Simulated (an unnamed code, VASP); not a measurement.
# MgSe in VASP and in the unnamed code

```
Mg Se
1.0
     0.00000    2.72550    2.72550
     2.72550    0.00000    2.72550
     2.72550    2.72550    0.00000
Mg Se
1 1
Direct
  0.00000 0.00000 0.00000
  0.50000 0.50000 0.50000
```

Alike in both runs: task single point; functional PBE; k mesh 2 × 2 × 2; occupations fermi-dirac, width 0.02 eV; no spin polarisation.

```csv
,VASP,unnamed code
version,VASP 6.6.1,unnamed code
potentials or method,"VASP PAW PBE potentials, release 64 (Mg, Se), cutoff 600 eV","all-electron LAPW, scalar-relativistic"
```

|  | VASP | unnamed code | unnamed code less VASP |
| --- | --- | --- | --- |
| gap on the k mesh at the Fermi level (eV) | 1.45 | 1.47 | +0.026 |
| pressure (GPa) | 8.6 | 8.7 | +0.10 |

The unnamed code ran all-electron here, and VASP with PAW potentials.

The k mesh is coarse, so the values compare programs but aren't converged.
